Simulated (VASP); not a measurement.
Wanted: the native input for a VASP 6.6.1 run.

* Task: single point
* Functional: PBEsol
* Potentials or basis: VASP PAW PBE potentials, release 64 (Ga_d)
* Cutoff: 520 eV
* k mesh: 9 × 9 × 8
* Occupations: fermi-dirac, width 0.05 eV
* Spin: no spin polarisation
* Dipole correction: no
* Further INCAR settings: ALGO = Normal; EDIFF = 1e-06; NBANDS = 34

The structure of Ga lies in POSCAR:

```
Ga
1.0
    2.2248685607     -3.7707396132      0.0000000000
    2.2248685607      3.7707396132      0.0000000000
    0.0000000000      0.0000000000      4.4556560304
Ga
4
Direct
    0.1525000000      0.8475000000      0.0785000000
    0.6525000000      0.3475000000      0.4215000000
    0.8475000000      0.1525000000      0.9215000000
    0.3475000000      0.6525000000      0.5785000000
```

The input as run:

INCAR

```
SYSTEM = Ga
ALGO     = Normal         ! electronic algorithm
EDIFF    = 1E-6           ! SCF threshold, eV
ENCUT    = 520            ! plane-wave cutoff, eV
GGA      = PS             ! functional
ISIF     = 2              ! what is computed and relaxed
ISMEAR   = -1             ! smearing method
LASPH    = .TRUE.         ! aspherical terms in the spheres
LCHARG   = .FALSE.        ! write CHGCAR
LREAL    = .FALSE.        ! projectors in reciprocal space
LWAVE    = .FALSE.        ! write WAVECAR
NBANDS   = 34             ! bands
NELM     = 60             ! most SCF steps
PREC     = Accurate       ! precision mode
SIGMA    = 0.05           ! smearing width, eV
```

KPOINTS

```
k-points
0
G
  9 9 8
  0 0 0
```

Potentials or basis: VASP PAW PBE potentials, release 64 (Ga_d).

The run is started by

```sh
$ cat potpaw_PBE.64/Ga_d/POTCAR > POTCAR
$ mpirun -np 1 vasp_std > vasp.out
```

Results of the run:

* Pressure: 1.3 GPa
* Largest force: 0.462 eV/Å
* Band gap on the k mesh: zero (bands 26 and 27 overlap by 1.28 eV)

Caveat: the PAW data sets were made with another functional, which shifts forces and pressure a little.

It took 14 min on 1 thread of Intel Xeon 8259CL, on a shared host, peak memory 0.33 GiB.
